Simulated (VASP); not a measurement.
# MoS2 (R3m) in VASP: a series of runs

The runs below take MoS2 through vibrations by perturbation theory, with PBEsol.

Program: VASP 6.6.1. These are calculated values, not measurements. Logs are shortened: lines on timing, memory, paths and dates and some standing lists are left out, and cuts for length are marked.

## 1. The cell of the first run

It takes space group R3m (No. 160, trigonal). The conventional cell has a = 3.111 Å, b = 3.111 Å, c = 18.654 Å, α = 90.00°, β = 90.00°, γ = 120.00°. Within 3.2 Å of Mo (site symmetry 3m) lie 6 S at 2.38 Å and 6 Mo at 3.11 Å. Within 3.2 Å of S (site symmetry 3m) lie 3 Mo at 2.38 Å and 7 S at 3.11 to 3.14 Å. S (site symmetry 3m) has 3 Mo at 2.38 Å and 7 S at 3.11 to 3.14 Å within 3.2 Å.

## 2. Vibrations by perturbation theory, PBEsol (17.38 Å³/atom)

Contents of INCAR:

```
PREC = Accurate ; ENCUT = 520
EDIFF = 1E-8 ; ISMEAR = 0
SIGMA = 0.01 ; LREAL = False
LASPH = True ; NELM = 80
ALGO = Normal ; ISIF = 2
LWAVE = False ; LCHARG = True
GGA = PS ; IBRION = 8
NSW = 1
```

Contents of KPOINTS:

```
regular mesh
0
Gamma
  8 8 8
```

Contents of POSCAR:

```
MoS2
1.0
    1.5556831042      0.8981740590      6.2179706007
   -1.5556831042      0.8981740590      6.2179706007
    0.0000000000     -1.7963481180      6.2179706007
Mo S
1 2
Direct
    0.0000981472      0.0000981472      0.0000981472
    0.2493668627      0.2493668627      0.2493668627
    0.4175349901      0.4175349901      0.4175349901
```

Potentials or basis: VASP PAW PBE potentials, release 64 (Mo_sv, S).

The run is started by

```
cat potpaw_PBE.64/Mo_sv/POTCAR potpaw_PBE.64/S/POTCAR > POTCAR
mpirun -np 1 vasp_std > vasp.out
```

OUTCAR:

```text
PREC = Accurate
   ENCUT = 520
   EDIFF = 1E-8
   ISMEAR = 0
   LREAL = False
   LASPH = True
   NELM = 80
   ISIF = 2
   GGA = PS
   IBRION = 8
   NSW = 1

 ion  position               nearest neighbor table
   1  0.000  0.000  0.000-   2 2.38   2 2.38   2 2.38   3 2.38   3 2.38   3 2.38
   2  0.249  0.249  0.249-   1 2.38   1 2.38   1 2.38
   3  0.418  0.418  0.418-   1 2.38   1 2.38   1 2.38

  LATTYP: Found a trigonal (rhomboedric) cell.
 ALAT       =     6.4722503777
 COS(alpha) =     0.8844522092

  Lattice vectors:

 A1 = (   1.5556831042,   0.8981740590,   6.2179706007)
 A2 = (  -1.5556831042,   0.8981740590,   6.2179706007)
 A3 = (   0.0000000000,  -1.7963481180,   6.2179706007)

Analysis of symmetry for initial positions (statically):
=====================================================================
 Subroutine PRICEL returns:
 Original cell was already a primitive cell.

 Routine SETGRP: Setting up the symmetry group for a
 trigonal (rhombohedral) supercell.

 Subroutine GETGRP returns: Found  6 space group operations
 (whereof  6 operations were pure point group operations)
 out of a pool of 12 trial point group operations.

The static configuration has the point symmetry C_3v.

Analysis of symmetry for dynamics (positions and initial velocities):
=====================================================================
 Subroutine PRICEL returns:
 Original cell was already a primitive cell.

 Routine SETGRP: Setting up the symmetry group for a
 trigonal (rhombohedral) supercell.

 Subroutine GETGRP returns: Found  6 space group operations
 (whereof  6 operations were pure point group operations)
 out of a pool of 12 trial point group operations.

The dynamic configuration has the point symmetry C_3v.

 Subroutine INISYM returns: Found  6 space group operations
 (whereof  6 operations are pure point group operations),
 and found     1 'primitive' translations

----------------------------------------------------------------------------------------

                                     Primitive cell

  volume of cell :      52.1293

  direct lattice vectors                    reciprocal lattice vectors
     1.555683104  0.898174059  6.217970601     0.321402218  0.185561657  0.053608059
    -1.555683104  0.898174059  6.217970601    -0.321402218  0.185561657  0.053608059
     0.000000000 -1.796348118  6.217970601     0.000000000 -0.371123314  0.053608059

  length of vectors
     6.472250378  6.472250378  6.472250378     0.374975117  0.374975117  0.374975117

  position of ions in fractional coordinates (direct lattice)
     0.000098147  0.000098147  0.000098147
     0.249366863  0.249366863  0.249366863
     0.417534990  0.417534990  0.417534990

  ion indices of the primitive-cell ions
   primitive index   ion index
                 1           1
                 2           2
                 3           3

----------------------------------------------------------------------------------------

 KPOINTS: regular mesh

Automatic generation of k-mesh.
 Grid dimensions read from file:
 generate k-points for:    8    8    8

 Generating k-lattice:

  Cartesian coordinates                     Fractional coordinates (reciprocal lattice)
     0.040175277  0.023195207  0.006701007     0.125000000  0.000000000  0.000000000
    -0.040175277  0.023195207  0.006701007     0.000000000  0.125000000  0.000000000
     0.000000000 -0.046390414  0.006701007     0.000000000  0.000000000  0.125000000

  Length of vectors
     0.046871890  0.046871890  0.046871890

  Shift w.r.t. Gamma in fractional coordinates (k-lattice)
     0.000000000  0.000000000  0.000000000

 Subroutine IBZKPT returns following result:
 ===========================================

 Found     65 irreducible k-points:

 Following reciprocal coordinates:
            Coordinates               Weight
  0.000000  0.000000  0.000000      1.000000
  0.125000  0.000000  0.000000      6.000000
  0.250000  0.000000  0.000000      6.000000
  0.375000  0.000000  0.000000      6.000000
  0.500000  0.000000  0.000000      3.000000
  0.125000  0.125000  0.000000      6.000000
[... 39 lines left out ...]
   EDIFFG = 0.1E-06   stopping-criterion for IOM
   NSW    =      1    number of steps for IOM
   IBRION =      8    ionic relax: 0-MD 1-quasi-New 2-CG
   NFREE  =      0    steps in history (QN), initial steepest desc. (CG)
   ISIF   =      2    stress and relaxation
   ISYM   =      2    0-nonsym 1-usesym 2-fastsym
   POTIM  = 0.5000    time-step for ionic-motion
   TEBEG  =    0.0;   TEEND  =   0.0 temperature during run
   PSTRESS=    0.0 pullay stress
   NELECT =      26.0000    total number of electrons
   NUPDOWN=      -1.0000    fix difference up-down
   EMIN   =  10.00;   EMAX   =-10.00  energy-range for DOS
   EFERMI =   0.00;   METHOD = LEGACY
   ISMEAR =     0;   SIGMA  =   0.01  broadening in eV -4-tet -1-fermi 0-gaus
   EFERMI_NEDOS =   21; number of points for ismear=-14 and -15
   IALGO  =     38    algorithm
   IMIX   =      4    mixing-type and parameters
     AMIX     =   0.40;   BMIX     =  1.00
     AMIX_MAG =   1.60;   BMIX_MAG =  1.00
  volume/ion in A,a.u.               =      17.38       117.26
  Fermi-wavevector in a.u.,A,eV,Ry     =   1.298291  2.453415 22.933435  1.685560
  Thomas-Fermi vector in A             =   2.429629
   LORBIT       =      0    0 simple, 1 ext, 2 COOP (PROOUT), +10 PAW based schemes
   GGA     = PS    functional components
   LHFCALC =     F    Hartree Fock is set to
   AEXX    =    0.0000 exact exchange contribution
   IVDW    =     0    specifies the selected vdW correction
   LEPSILON=     F    determine dielectric tensor
   LRPA    =     F    only Hartree local field effects (RPA)
 non-spin polarized calculation
 Gauss-broadening in eV      SIGMA  =   0.01
  energy-cutoff  :      520.00
  volume of cell :       52.13
 maximum number of plane-waves:      1422
   NGX = 23   NGY = 23   NGZ = 23

--------------------------------------- Ionic step        1  -------------------------------------------

 number of electron      25.9999998 magnetization

 Free energy of the ion-electron system (eV)
  ---------------------------------------------------
  ext. energy  EPLUGINS =         0.00000000
  ---------------------------------------------------
  free energy    TOTEN  =       -23.43895441 eV

  energy without entropy =      -23.43895441  energy(sigma->0) =      -23.43895441

 E-fermi :   7.8282     XC(G=0): -11.1104

 val. band max:        7.6356119161   @ k =   0.5000   0.5000   0.5000
 cond. band min:       8.7291969935   @ k =  -0.2500   0.1250  -0.0000
 fundamental gap:      1.0935850774
 Fermi energy:         7.8281954935

 k-point     1 :       0.0000    0.0000    0.0000
  band No.  band energies     occupation
      1     -53.6039      2.00000
      2     -27.8392      2.00000
      3     -27.5332      2.00000
      4     -27.5332      2.00000
      5      -7.3933      2.00000
      6      -5.7136      2.00000
[... 457 lines left out ...]
      4     -27.5881      2.00000
      5      -6.3920      2.00000
      6      -5.4742      2.00000
[... 9 lines left out ...]
     16      10.3988      0.00000
     17      10.9690      0.00000

 [... further k-points ...]

------------------------ aborting loop because EDIFF is reached ----------------------------------------

  FORCE on cell =-STRESS in cart. coord.  units (eV):
  Direction    XX          YY          ZZ          XY          YZ          ZX
  --------------------------------------------------------------------------------------
  -------------------------------------------------------------------------------------
  Total        0.9951144      0.9951144      0.1201163      0.0000000      0.0000000      0.0000000
  in kB       30.5845457     30.5845457      3.6917399      0.0000000      0.0000000      0.0000000
  external PRESSURE =      21.6202771 kB  Pullay stress =       0.0000000 kB

 VOLUME and BASIS-vectors are now :
 -----------------------------------------------------------------------------
  energy-cutoff  :      520.00
  volume of cell :       52.13
      direct lattice vectors                 reciprocal lattice vectors
     1.555683104  0.898174059  6.217970601     0.321402218  0.185561657  0.053608059
    -1.555683104  0.898174059  6.217970601    -0.321402218  0.185561657  0.053608059
     0.000000000 -1.796348118  6.217970601     0.000000000 -0.371123314  0.053608059

 POSITION                                       TOTAL-FORCE (eV/Angst)
 -----------------------------------------------------------------------------------
      0.00000      0.00000      0.00183         0.000000      0.000000     -0.000453
      0.00000      0.00000      4.65167         0.000000     -0.000000     -0.000705
      0.00000      0.00000      7.78866         0.000000      0.000000      0.001158
 -----------------------------------------------------------------------------------
    total drift:                               -0.000000      0.000000      0.000044

  FREE ENERGIE OF THE ION-ELECTRON SYSTEM (eV)
  ---------------------------------------------------
  free  energy   TOTEN  =       -23.4389544054 eV

  energy  without entropy=      -23.4389544054  energy(sigma->0) =      -23.43895441

[... ionic steps 2 to 9 ...]

--------------------------------------- Ionic step       10  -------------------------------------------

------------------------ aborting loop because EDIFF is reached ----------------------------------------

[... ionic steps 11 to 11 ...]

--------------------------------------- Ionic step       12  -------------------------------------------

 Free energy of the ion-electron system (eV)
  ---------------------------------------------------
  ---------------------------------------------------
  free energy    TOTEN  =        -0.13504684 eV

  energy without entropy =       -0.13504684

------------------------ aborting loop because EDIFF is reached ----------------------------------------

 INTERNAL STRAIN TENSOR  FOR ION    3  DIRECTION 3   (eV/Angst):
 -----------------------------------------------------------------------------
   -10.62065  0.00000  0.00000
    -0.00000-10.62065  0.00000
     0.00000  0.00000-29.92381

 INTERNAL STRAIN TENSOR FOR ION    3 for displacements in x,y,z  (eV/Angst):
          X           Y           Z          XY          YZ          ZX
  --------------------------------------------------------------------------------
  x     0.00000     0.00000     0.00000     3.65176     0.00000   -14.48117
  y     3.65176    -3.65176     0.00000     0.00000   -15.10627     0.00000
  z   -10.62065   -10.62065   -29.92381     0.00000     0.00000     0.00000

 SECOND DERIVATIVES (NOT SYMMETRIZED)
 ------------------------------------
               1X          1Y          1Z          2X          2Y          2Z          3X          3Y          3Z
  1X   -21.349631    0.000000    0.000000   10.674485    0.000000    0.000000   10.675146    0.000000   -0.000000
  1Y     0.000000  -21.349631    0.000000    0.000000   10.674485    0.000000    0.000000   10.675146    0.000000
  1Z     0.000000    0.000000  -31.508272    0.000000    0.000000   15.819459    0.000000    0.000000   15.688813
  2X    10.673023    0.000000    0.000000  -10.275070    0.000000    0.000000   -0.397953    0.000000    0.000000
  2Y     0.000000   10.673023    0.000000    0.000000  -10.275070    0.000000    0.000000   -0.397953    0.000000
  2Z     0.000000    0.000000   15.834892    0.000000    0.000000  -17.830671    0.000000    0.000000    1.995779
  3X    10.674763    0.000000    0.000000   -0.398410   -0.000000    0.000000  -10.276353    0.000000    0.000000
  3Y     0.000000   10.674763    0.000000    0.000000   -0.398410    0.000000    0.000000  -10.276353    0.000000
  3Z     0.000000    0.000000   15.684350    0.000000    0.000000    2.005625    0.000000    0.000000  -17.689975

 Eigenvectors and eigenvalues of the dynamical matrix
 ----------------------------------------------------

   1 f  =   14.155956 THz    88.944494 2PiTHz  472.191861 cm-1    58.544303 meV
             X         Y         Z           dx          dy          dz
      0.000000  0.000000  0.001831     0.000000   -0.000000   -0.632838
      0.000000  0.000000  4.651667    -0.000000    0.000000    0.557248
      0.000000  0.000000  7.788661    -0.000000    0.000000    0.537579
[... 43 lines left out ...]
   9 f/i=    0.001207 THz     0.007587 2PiTHz    0.040276 cm-1     0.004994 meV
             X         Y         Z           dx          dy          dz
      0.000000  0.000000  0.001831     0.000000    0.000000    0.774234
      0.000000  0.000000  4.651667     0.000000    0.000000    0.447526
      0.000000  0.000000  7.788661     0.000000    0.000000    0.447528

--------------------------------------------------------------------------------------------------------

 ELASTIC MODULI CONTR FROM IONIC RELAXATION (kBar)
 Direction    XX          YY          ZZ          XY          YZ          ZX
 --------------------------------------------------------------------------------
 XX        -420.5388   -280.4884   -987.7247     -0.0000     11.5085     -0.0000
 YY        -280.4884   -420.5388   -987.7247      0.0000    -11.5085     -0.0000
 ZZ        -987.7247   -987.7247  -2783.3444      0.0000     -0.0000     -0.0000
 XY          -0.0000      0.0000      0.0000    -70.0252     -0.0000     10.2802
 YZ          11.5085    -11.5085     -0.0000     -0.0000  -1412.9845      0.0000
 ZX          -0.0000     -0.0000     -0.0000     10.2802      0.0000  -1305.4676
 --------------------------------------------------------------------------------
```

Run time: 83 min. Hardware: 1 thread of AMD EPYC 7R13 (Zen 3), shared host; peak memory 0.76 GiB.

Results:

| Quantity | Value |
| --- | --- |
| Highest phonon frequency at Γ, LO-TO splitting left out | 472 cm⁻¹ |

Phonon frequencies in cm⁻¹ (negative: imaginary):
```csv
q point,frequencies
"(0.000, 0.000, 0.000)",0 0 0 289 289 389 389 409 472
```

Caveat: the cell stands under pressure or tension, which shifts response properties; the PAW data sets were made with another functional, which shifts forces and pressure a little.

(Continued in part 2 of 2.)
